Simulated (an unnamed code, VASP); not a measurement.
## Two plane-wave programs on Cd3SeS2

File INCAR:

```
PREC = Accurate
ENCUT = 600
EDIFF = 1E-7
ISMEAR = 0
SIGMA = 0.1
LREAL = F
LASPH = T
NELM = 100
ALGO = Normal
ISIF = 3
LWAVE = F
LCHARG = F
GGA = PE
IBRION = 2
NSW = 100
EDIFFG = -0.01
```

Contents of KPOINTS:

```
Automatic mesh
0
Gamma
  12 12 4
```

The input POSCAR:

```
Cd3SeS2
1.0
    3.4129936295      0.0000000000      0.0000000000
    0.0000000000      3.4129936295      0.0000000000
    0.0000000000      0.0000000000     10.6873047845
Cd Se S
3 1 2
Direct
    0.5000000000      0.5000000000      0.1894482752
    0.5000000000      0.5000000000      0.5000000000
    0.5000000000      0.5000000000      0.8105517248
    0.0000000000      0.0000000000      0.0000000000
    0.0000000000      0.0000000000      0.3366271377
    0.0000000000      0.0000000000      0.6633728623
```

Input for the unnamed code:

```yaml
crystal:
  lattice:
    - [3.4129936295, 0.0, 0.0]
    - [0.0, 3.4129936295, 0.0]
    - [0.0, 0.0, 10.6873047845]
  atoms:
    - { symbol: Cd, position: [0.5, 0.5, 0.1894482752] }
    - { symbol: Cd, position: [0.5, 0.5, 0.5] }
    - { symbol: Cd, position: [0.5, 0.5, 0.8105517248] }
    - { symbol: Se, position: [0.0, 0.0, 0.0] }
    - { symbol: S, position: [0.0, 0.0, 0.3366271377] }
    - { symbol: S, position: [0.0, 0.0, 0.6633728623] }
basis:
  ecutwfc: 420
kpoints:
  mp_grid: { grid: [12, 12, 4] }
hamiltonian:
  xc: pbe
scf:
  occupations: { method: gaussian, width: 0.1 }
output:
  forces: true
  stress: true
  eigenvalues: true
  write_density: true
  write_potential: true
  elf: true
  volumetric_format: npy
relax:
  adjacent_minimum: "off"
  f_tol: 0.01
  max_steps: 80
  cell: { stress_tol: 0.05 }
```

Change from the starting cell: species swapped into the Pr3MgAl2 type (P4/mmm, No. 123).

Alike in both runs: task relaxation of cell and atoms; functional PBE; k mesh 12 × 12 × 4; occupations gaussian, width 0.1 eV; no spin polarisation.

|  | VASP | unnamed code |
| --- | --- | --- |
| version | VASP 6.6.1 | unnamed code |
| potentials or method | VASP PAW PBE potentials, release 64 (Cd, Se, S) | scalar-relativistic, plane waves, PAW |
| plane-wave cutoff (eV) | 600 | 420 |
| valence electrons in the cell | 54 | 88 |

|  | VASP | unnamed code | unnamed code less VASP |
| --- | --- | --- | --- |
| gap on the k mesh at the Fermi level, each at its own relaxed structure (eV) | none | none | - |
| relaxed volume (Å³/atom) | 20.83 | 20.75 | -0.078 |
| relaxed length of the cell vector where the two differ most in proportion (Å) | 3.424 | 3.420 | -0.0043 |

A gap of «none» marks a metal or a gap that the smearing closes. VASP's potentials hold 54 valence electrons a cell and the unnamed code's 88, so a difference there can come from the potentials and not from the codes.

Cost of the runs:

|  | unnamed code | VASP |
| --- | --- | --- |
| wall time | 125 s | not given |
| run on | 1 thread | 1 core |
| processor | Intel Xeon at 2.7 GHz | Intel Xeon Platinum 8259CL (Skylake/Cascade Lake) |
| launch command | `dft run input.yaml --threads 1 --pin off --max-ram 2560MiB --backend cpu --events-out ev --progress --plain --runs-dir out` | `mpirun -np 1 vasp_std > vasp.out` |

Each run was timed once on a shared host, so it is rough. The unnamed code's time covers its whole relaxation, of 4 steps. The unnamed code was a development build.
